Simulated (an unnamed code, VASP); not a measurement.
## Li3NiPd in VASP and in the unnamed code

```xyz
5
Lattice="3.8527 0.0000 0.0000 0.0000 3.8527 0.0000 0.0000 0.0000 3.8527" Properties=species:S:1:pos:R:3 pbc="T T T"
Li    0.0000    1.9264    1.9264
Li    1.9264    0.0000    1.9264
Li    1.9264    1.9264    0.0000
Ni    0.0000    0.0000    0.0000
Pd    1.9264    1.9264    1.9264
```

Alike in both runs: task relaxation of cell and atoms; functional PBE; k mesh 4 × 4 × 4; occupations gaussian, width 0.1 eV; no spin polarisation.

|  | VASP | unnamed code |
| --- | --- | --- |
| version | VASP 6.6.1 | unnamed code |
| potentials or method | VASP PAW PBE potentials, release 64 (Li_sv, Ni, Pd), cutoff 600 eV | scalar-relativistic, plane waves, PAW |
| valence electrons in the cell | 29 | 45 |

```tsv
	VASP	unnamed code	unnamed code less VASP
gap on the k mesh at the Fermi level, each at its own relaxed structure (eV)	none	none	-
relaxed volume (Å³/atom)	17.88	18.50	+0.614
relaxed cell length with the largest relative difference (Å)	4.472	4.522	+0.0506
```

A gap of «none» marks a metal or a gap that the smearing closes. VASP's potentials hold 29 valence electrons a cell and the unnamed code's 45, so a difference there can come from the potentials and not from the codes.

The k mesh is coarse, so the values compare programs but aren't converged. Noted on VASP's run: the cutoff is short for stress, so the pressure is rough; the volume moved by over 15 %.

Time and hardware:

|  | VASP | unnamed code |
| --- | --- | --- |
| wall time | not given | 20 s |
| run on | 1 core | 1 thread |
| processor | AMD EPYC 7R13 | Intel Xeon Platinum 8259CL (Skylake/Cascade Lake) |
| launch command | `mpirun -np 1 vasp_std > vasp.out` | `dft run input.yaml --threads 1 --pin off --max-ram 2560MiB --backend cpu --events-out ev --progress --plain --runs-dir out` |

Each run was timed once on a shared host, so it is rough. The unnamed code's time covers its whole relaxation, of 8 steps. The unnamed code was a development build. These times show the scale of the cost.
